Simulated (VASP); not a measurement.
# HfBrCl in VASP: further runs

The runs below take HfBrCl through single point, with PBE+D3(BJ).

Program: VASP 6.6.1. These are calculated values, not measurements. Logs are shortened: lines on timing, memory, paths and dates and some standing lists are left out, and cuts for length are marked.

## 1. The cell of the first run

The cell holds a slab with vacuum, 3 atoms: a = 3.323 Å, b = 3.323 Å, c = 32.000 Å, α = 90.00°, β = 90.00°, γ = 120.00°.

## 2. Single point, PBE+D3(BJ)

INCAR reads:

```
  ALGO = Normal
  DIPOL = 0.5 0.5 0.500
  EDIFF = 1E-6
  ENCUT = 400
  GGA = PE
  GGA_COMPAT = False
  IDIPOL = 3
  ISIF = 2
  ISMEAR = 0
  IVDW = 12
  LASPH = True
  LCHARG = False
  LDIPOL = True
  LREAL = False
  LWAVE = False
  NBANDS = 19
  NELM = 120
  NELMDL = -8
  PREC = Accurate
  SIGMA = 0.1
```

KPOINTS reads:

```
k-points
0
Gamma
  6 6 1
```

POSCAR reads:

```
HfBrCl
1.0
    3.3230345960      0.0000000000      0.0000000000
   -1.6615172980      2.8778323778      0.0000000000
    0.0000000000      0.0000000000     32.0000000000
Hf Cl Br
1 1 1
Direct
    0.0000000000      0.0000000000      0.5017920649
    0.3333333333      0.6666666667      0.5578738306
    0.6666666667      0.3333333333      0.4403341044
```

Potentials or basis: VASP PAW PBE potentials, release 64 (Hf_pv, Cl, Br).

Run with:

```
$ cat potpaw_PBE.64/Hf_pv/POTCAR potpaw_PBE.64/Cl/POTCAR potpaw_PBE.64/Br/POTCAR > POTCAR
$ mpirun -np 1 vasp_std > vasp.out
```

OUTCAR:

```text
EDIFF = 1E-6
   ENCUT = 400
   GGA = PE
   ISIF = 2
   ISMEAR = 0
   IVDW = 12
   LASPH = True
   LREAL = False
   NELM = 120
   NELMDL = -8
   PREC = Accurate
 IVDW          = 12

 ion  position               nearest neighbor table
   1  0.000  0.000  0.502-   2 2.63   2 2.63   2 2.63   3 2.75   3 2.75   3 2.75
   2  0.333  0.667  0.558-   1 2.63   1 2.63   1 2.63
   3  0.667  0.333  0.440-   1 2.75   1 2.75   1 2.75

  LATTYP: Found a hexagonal cell.
 ALAT       =     3.3230345960
 C/A-ratio  =     9.6297522868

  Lattice vectors:

 A1 = (   3.3230345960,   0.0000000000,   0.0000000000)
 A2 = (  -1.6615172980,   2.8778323778,   0.0000000000)
 A3 = (   0.0000000000,   0.0000000000,  32.0000000000)

Analysis of symmetry for initial positions (statically):
=====================================================================
 Subroutine PRICEL returns:
 Original cell was already a primitive cell.

 Routine SETGRP: Setting up the symmetry group for a
 hexagonal supercell.

 Subroutine GETGRP returns: Found  6 space group operations
 (whereof  6 operations were pure point group operations)
 out of a pool of 24 trial point group operations.

The static configuration has the point symmetry C_3v.

Analysis of symmetry for dynamics (positions and initial velocities):
=====================================================================
 Subroutine PRICEL returns:
 Original cell was already a primitive cell.

 Routine SETGRP: Setting up the symmetry group for a
 hexagonal supercell.

 Subroutine GETGRP returns: Found  6 space group operations
 (whereof  6 operations were pure point group operations)
 out of a pool of 24 trial point group operations.

The dynamic configuration has the point symmetry C_3v.

 Subroutine INISYM returns: Found  6 space group operations
 (whereof  6 operations are pure point group operations),
 and found     1 'primitive' translations

----------------------------------------------------------------------------------------

                                     Primitive cell

  volume of cell :     306.0204

  direct lattice vectors                    reciprocal lattice vectors
     3.323034596  0.000000000  0.000000000     0.300929759  0.173741877  0.000000000
    -1.661517298  2.877832378  0.000000000     0.000000000  0.347483755  0.000000000
     0.000000000  0.000000000 32.000000000     0.000000000  0.000000000  0.031250000

  length of vectors
[... 71 lines left out ...]
   NFREE  =      0    steps in history (QN), initial steepest desc. (CG)
   ISIF   =      2    stress and relaxation
   ISYM   =      2    0-nonsym 1-usesym 2-fastsym
   POTIM  = 0.5000    time-step for ionic-motion
   TEBEG  =    0.0;   TEEND  =   0.0 temperature during run
   PSTRESS=    0.0 pullay stress
   NELECT =      24.0000    total number of electrons
   NUPDOWN=      -1.0000    fix difference up-down
   EMIN   =  10.00;   EMAX   =-10.00  energy-range for DOS
   EFERMI =   0.00;   METHOD = LEGACY
   ISMEAR =     0;   SIGMA  =   0.10  broadening in eV -4-tet -1-fermi 0-gaus
   EFERMI_NEDOS =   21; number of points for ismear=-14 and -15
   IALGO  =     38    algorithm
   IMIX   =      4    mixing-type and parameters
     AMIX     =   0.40;   BMIX     =  1.00
     AMIX_MAG =   1.60;   BMIX_MAG =  1.00
  volume/ion in A,a.u.               =     102.01       688.38
  Fermi-wavevector in a.u.,A,eV,Ry     =   0.700748  1.324222  6.681108  0.491048
  Thomas-Fermi vector in A             =   1.784986
   LORBIT       =      0    0 simple, 1 ext, 2 COOP (PROOUT), +10 PAW based schemes
   GGA     = PE    functional components
   LHFCALC =     F    Hartree Fock is set to
   AEXX    =    0.0000 exact exchange contribution
   IVDW    =    12    specifies the selected vdW correction
   LEPSILON=     F    determine dielectric tensor
   LRPA    =     F    only Hartree local field effects (RPA)
 non-spin polarized calculation
 Gauss-broadening in eV      SIGMA  =   0.10
  energy-cutoff  :      400.00
  volume of cell :      306.02
 maximum number of plane-waves:      5697
 NGX is ok and might be reduce to    24
   NGX = 11   NGY = 11   NGZ =105

 number of electron      24.0000002 magnetization

 dipolmoment           0.000000      0.000000      0.014472 electrons x Angstroem

 Free energy of the ion-electron system (eV)
  ---------------------------------------------------
  ext. energy  EPLUGINS =         0.00000000
  ---------------------------------------------------
  free energy    TOTEN  =       -16.99639067 eV

  energy without entropy =      -16.98776685  energy(sigma->0) =      -16.99207876

 E-fermi :  -2.0847     XC(G=0):  -2.4966

 val. band max:       -2.3144771173   @ k =   0.1667   0.1667   0.0000
 cond. band min:      -2.0543325597   @ k =   0.1667   0.1667   0.0000
 fundamental gap:      0.2601445576
 Fermi energy:        -2.0846773457

 k-point     1 :       0.0000    0.0000    0.0000
  band No.  band energies     occupation
      1     -33.6722      2.00000
      2     -33.3686      2.00000
      3     -33.3686      2.00000
      4     -19.7849      2.00000
      5     -19.2697      2.00000
      6      -9.5492      2.00000
[... 131 lines left out ...]
      6      -8.6203      2.00000
[... 11 lines left out ...]
     18       5.4989      0.00000
     19       5.6656      0.00000

------------------------ aborting loop because EDIFF is reached ----------------------------------------

 vacuum level on the upper side and lower side of the slab       (xc-potential included)         0.128        -0.141

 Edisp (eV)   -0.73057

 E8    (eV) :    -0.3401

  FORCE on cell =-STRESS in cart. coord.  units (eV):
  Direction    XX          YY          ZZ          XY          YZ          ZX
  --------------------------------------------------------------------------------------
  -------------------------------------------------------------------------------------
  Total      -0.21529    -0.21529    -0.25504    -0.00000     0.00000     0.00000
  in kB      -1.12714    -1.12714    -1.33524    -0.00000     0.00000     0.00000
  external pressure =       -1.20 kB  Pullay stress =        0.00 kB

 VOLUME and BASIS-vectors are now :
 -----------------------------------------------------------------------------
  energy-cutoff  :      400.00
  volume of cell :      306.02
      direct lattice vectors                 reciprocal lattice vectors
     3.323034596  0.000000000  0.000000000     0.300929759  0.173741877  0.000000000
    -1.661517298  2.877832378  0.000000000     0.000000000  0.347483755  0.000000000
     0.000000000  0.000000000 32.000000000     0.000000000  0.000000000  0.031250000

 POSITION                                       TOTAL-FORCE (eV/Angst)
 -----------------------------------------------------------------------------------
      0.00000      0.00000     16.05735         0.000000      0.000000      0.002306
     -0.00000      1.91855     17.85196        -0.000000      0.000000     -0.058449
      1.66152      0.95928     14.09069         0.000000      0.000000      0.056143
 -----------------------------------------------------------------------------------
    total drift:                                0.000000     -0.000000      0.000364

  FREE ENERGIE OF THE ION-ELECTRON SYSTEM (eV)
  ---------------------------------------------------
  free  energy   TOTEN  =       -17.7269606770 eV

  energy  without entropy=      -17.7183368509  energy(sigma->0) =      -17.72264876

 vacuum level on the upper side and lower side of the slab         2.147         1.874
```

OSZICAR:

```text
N       E                     dE             d eps       ncg     rms          rms(c)
DAV:   1     0.137295146258E+03    0.13730E+03   -0.89529E+03   322   0.742E+02
DAV:   2    -0.697660783193E+00   -0.13799E+03   -0.13342E+03   375   0.168E+02
DAV:   3    -0.172473871326E+02   -0.16550E+02   -0.16488E+02   350   0.598E+01
[... 17 lines left out ...]
DAV:  21    -0.169963525301E+02   -0.24200E-04   -0.52927E-07   304   0.267E-03    0.412E-03
DAV:  22    -0.169963757509E+02   -0.23221E-04   -0.37361E-07   285   0.161E-03    0.240E-03
DAV:  23    -0.169963851381E+02   -0.93872E-05   -0.19685E-07   280   0.106E-03    0.773E-04
DAV:  24    -0.169963902314E+02   -0.50933E-05   -0.79434E-08   275   0.624E-04    0.840E-04
DAV:  25    -0.169963906730E+02   -0.44161E-06   -0.26400E-08   253   0.492E-04
   1 F= -.17726961E+02 E0= -.17722649E+02  d E =-.862383E-02
```

stdout:

```text
POSCAR found type information on POSCAR HfClBr
 POSCAR found :  3 types and       3 ions
 scaLAPACK will be used
 LDA part: xc-table for (Slater+PW92), standard interpolation
 POSCAR, INCAR and KPOINTS ok, starting setup
 FFT: planning ... GRIDC
 FFT: planning ... GRID_SOFT
 FFT: planning ... GRID
 WAVECAR not read
 entering main loop
```

Run time: 67 s. Hardware: 1 thread of Intel Xeon (Emerald Rapids), shared host; peak memory 0.35 GiB.

Results:

```
Free energy                : -17.7270 eV
Largest force              : 0.058 eV/Å
Band gap on the k mesh     : zero (bands 12 and 13 overlap by 0.66 eV)
Dispersion energy per atom : -0.244 eV
```

Forces on the atoms (eV/Å):
```
Hf   0.000  0.000  0.002
Cl   0.000  0.000 -0.058
Br   0.000  0.000  0.056
```

Caveat: the k points lie up to 0.36 Å⁻¹ apart, too coarse for converged energies and pressures of a metal; spin-orbit coupling is left out, which moves the levels of the heavy elements.

## 3. Single point, PBE+D3(BJ)

This run uses another cell than the first one.

INCAR reads:

```
SYSTEM = HfBrCl
PREC = Accurate
ENCUT = 400
EDIFF = 1E-6
ISMEAR = 0
SIGMA = 0.1
LREAL = .FALSE.
LASPH = .TRUE.
NELM = 120
ALGO = Normal
ISIF = 2
LWAVE = .FALSE.
LCHARG = .FALSE.
LDIPOL = .TRUE.
IDIPOL = 3
DIPOL = 0.5 0.5 0.500
GGA = PE
IVDW = 12
NBANDS = 19
GGA_COMPAT = .FALSE.
NELMDL = -8
```

KPOINTS reads:

```
Automatic mesh
0
G
  6 6 1
  0 0 0
```

POSCAR reads:

```
HfBrCl
1.0
    3.8668200000      0.0000000000      0.0000000000
   -1.9334100000      3.3487643519      0.0000000000
    0.0000000000      0.0000000000     32.0000000000
Hf Cl Br
1 1 1
Direct
    0.0000000000      0.0000000000      0.5000000000
    0.3333333333      0.6666666667      0.5512450961
    0.6666666667      0.3333333333      0.4487549039
```

Potentials or basis: VASP PAW PBE potentials, release 64 (Hf_pv, Cl, Br).

Run with:

```
$ cat potpaw_PBE.64/Hf_pv/POTCAR potpaw_PBE.64/Cl/POTCAR potpaw_PBE.64/Br/POTCAR > POTCAR
$ mpirun -np 1 vasp_std > vasp.out
```

OUTCAR:

```text
SYSTEM = HfBrCl
   PREC = Accurate
   ENCUT = 400
   EDIFF = 1E-6
   ISMEAR = 0
   LREAL = .FALSE.
   LASPH = .TRUE.
   NELM = 120
   ISIF = 2
   GGA = PE
   IVDW = 12
   NELMDL = -8
 IVDW          = 12

 ion  position               nearest neighbor table
   1  0.000  0.000  0.500-   2 2.77   3 2.77   3 2.77   2 2.77   3 2.77   2 2.77
   2  0.333  0.667  0.551-   1 2.77   1 2.77   1 2.77
   3  0.667  0.333  0.449-   1 2.77   1 2.77   1 2.77

  LATTYP: Found a hexagonal cell.
 ALAT       =     3.8668200000
 C/A-ratio  =     8.2755339012

  Lattice vectors:

 A1 = (   3.8668200000,   0.0000000000,   0.0000000000)
 A2 = (  -1.9334100000,   3.3487643519,   0.0000000000)
 A3 = (   0.0000000000,   0.0000000000,  32.0000000000)

Analysis of symmetry for initial positions (statically):
=====================================================================
 Subroutine PRICEL returns:
 Original cell was already a primitive cell.

 Routine SETGRP: Setting up the symmetry group for a
 hexagonal supercell.

 Subroutine GETGRP returns: Found  6 space group operations
[... 154 lines left out ...]
 val. band max:       -1.9955250534   @ k =   0.1667   0.1667   0.0000
 cond. band min:      -1.8241825196   @ k =   0.0000   0.0000   0.0000
 fundamental gap:      0.1713425338
 Fermi energy:        -1.8341523675

 k-point     1 :       0.0000    0.0000    0.0000
  band No.  band energies     occupation
      1     -34.2550      2.00000
      2     -34.2036      2.00000
      3     -34.2036      2.00000
      4     -19.6995      2.00000
      5     -19.2589      2.00000
      6      -9.0923      2.00000
[... 131 lines left out ...]
      6      -8.6702      2.00000
[... 11 lines left out ...]
     18       3.2951      0.00000
     19       3.6174      0.00000

------------------------ aborting loop because EDIFF is reached ----------------------------------------

 vacuum level on the upper side and lower side of the slab       (xc-potential included)         0.286        -0.297

 Edisp (eV)   -0.55383

 E8    (eV) :    -0.2575

  FORCE on cell =-STRESS in cart. coord.  units (eV):
  Direction    XX          YY          ZZ          XY          YZ          ZX
  --------------------------------------------------------------------------------------
  -------------------------------------------------------------------------------------
  Total      -5.90662    -5.90662    -1.82646     0.00000     0.00000     0.00000
  in kB     -22.83817   -22.83817    -7.06207     0.00000     0.00000     0.00000
  external pressure =      -17.58 kB  Pullay stress =        0.00 kB

 VOLUME and BASIS-vectors are now :
 -----------------------------------------------------------------------------
  energy-cutoff  :      400.00
  volume of cell :      414.37
      direct lattice vectors                 reciprocal lattice vectors
     3.866820000  0.000000000  0.000000000     0.258610434  0.149308804  0.000000000
    -1.933410000  3.348764352  0.000000000     0.000000000  0.298617608  0.000000000
     0.000000000  0.000000000 32.000000000     0.000000000  0.000000000  0.031250000

 POSITION                                       TOTAL-FORCE (eV/Angst)
 -----------------------------------------------------------------------------------
      0.00000      0.00000     16.00000         0.000000     -0.000000      0.638315
     -0.00000      2.23251     17.63984        -0.000000      0.000000     -0.865746
      1.93341      1.11625     14.36016         0.000000     -0.000000      0.227431
 -----------------------------------------------------------------------------------
    total drift:                                0.000000     -0.000000     -0.000087

  FREE ENERGIE OF THE ION-ELECTRON SYSTEM (eV)
  ---------------------------------------------------
  free  energy   TOTEN  =       -16.6231583087 eV

  energy  without entropy=      -16.6105951286  energy(sigma->0) =      -16.61687672

 vacuum level on the upper side and lower side of the slab         1.815         1.221
```

stdout:

```text
POSCAR found type information on POSCAR HfClBr
 POSCAR found :  3 types and       3 ions
 scaLAPACK will be used
 LDA part: xc-table for (Slater+PW92), standard interpolation
 POSCAR, INCAR and KPOINTS ok, starting setup
 FFT: planning ... GRIDC
 FFT: planning ... GRID_SOFT
 FFT: planning ... GRID
 WAVECAR not read
 entering main loop
```

Wall time 89 s (1 thread of Intel Xeon 8481C, shared host); peak memory 0.44 GiB.

What came out:

* Free energy: -16.6232 eV
* Largest force: 0.866 eV/Å
* Band gap on the k mesh: zero (bands 12 and 13 overlap by 0.56 eV)
* Dispersion energy per atom: -0.185 eV

Forces on the atoms (eV/Å):
```
Hf   0.000  0.000  0.638
Cl   0.000  0.000 -0.866
Br   0.000  0.000  0.227
```

Levels at points of the mesh, in eV from the Fermi level:
```tsv
k point	band 10	band 11	band 12	band 13	band 14	band 15
(0.00, 0.00, 0.00)	-4.64	-4.64	0.01	0.10	0.10	0.44
(0.50, 0.00, 0.00)	-5.53	-5.23	-1.10	1.78	1.82	2.29
```

Caveat: spin-orbit coupling is left out, which moves the levels of the heavy elements.

The gap in the log of VASP goes by the Fermi energy; the results here count the filled bands.